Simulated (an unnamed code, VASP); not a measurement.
# One calculation of Y, two programs

INCAR

```
PREC = Accurate ; ENCUT = 520
EDIFF = 1E-6 ; ISMEAR = 1
SIGMA = 0.1 ; LREAL = F
LASPH = T ; NELM = 100
ALGO = Normal ; ISIF = 2
LWAVE = F ; LCHARG = F
GGA = PE ; NBANDS = 18
```

The input KPOINTS:

```
Automatic mesh
0
Gamma
  10 10 6
```

Contents of POSCAR:

```
Y
1.0
    3.6535431712      0.0000000000      0.0000000000
   -1.8267715856      3.1640612001      0.0000000000
    0.0000000000      0.0000000000      5.6988610241
Y
2
Direct
    0.3333333333      0.6666666667      0.2500000000
    0.6666666667      0.3333333333      0.7500000000
```

Input for the unnamed code:

```yaml
crystal:
  lattice:
    - [3.6535431712, 0.0, 0.0]
    - [-1.8267715856, 3.1640612001, 0.0]
    - [0.0, 0.0, 5.6988610241]
  atoms:
    - { symbol: "Y", position: [0.3333333333, 0.6666666667, 0.25] }
    - { symbol: "Y", position: [0.6666666667, 0.3333333333, 0.75] }
hamiltonian:
  xc: pbe
  pseudopotentials:
    kind: paw
    paw:
      "Y": "pseudopotentials/Y.paw"
basis:
  ecutwfc: 420
  fft_grid_basis: typed
kpoints:
  mp_grid: { grid: [10, 10, 6], shift: [0, 0, 0] }
magnetization:
  spin_polarized: false
scf:
  occupations: { method: methfessel_paxton, width: 0.1 }
  lower_state_search: "off"
output:
  stress: true
```

Alike in both runs: task single point; functional PBE; k mesh 10 × 10 × 6; occupations methfessel-paxton of order 1, width 0.1 eV; no spin polarisation.

|  | VASP | unnamed code |
| --- | --- | --- |
| version | VASP 6.6.1 | unnamed code |
| potentials or method | VASP PAW PBE potentials, release 64 (Y_sv) | plane waves (420 eV) with PAW, scalar-relativistic |
| plane-wave cutoff (eV) | 520 | 420 |
| valence electrons in the cell | 22 | 22 |

```csv
,VASP,unnamed code,unnamed code less VASP
pressure (GPa),-0.3,-0.2,+0.11
"traceless stress, the component that is largest in VASP (GPa)",-0.44,-0.45,-0.004
```

The functional is the same, so the differences come from potentials, cutoffs and numerics.

How long it took:

|  | unnamed code | VASP |
| --- | --- | --- |
| wall time | 3.2 s | not given |
| run on | 1 thread | 1 core |
| processor | Intel Xeon Platinum 8259CL (Skylake/Cascade Lake) | Intel Xeon 8259CL |
| launch command | `dft run input.yaml --threads 1 --pin off --max-ram 3584MiB --backend cpu --events-out ev --progress --plain --runs-dir out` | `mpirun -np 1 vasp_std > vasp.out` |

Each time is that of a single run on a host shared with other jobs, which can slow it. A time includes anything else that the run computed. The unnamed code was a development build. These times show the scale of the cost.
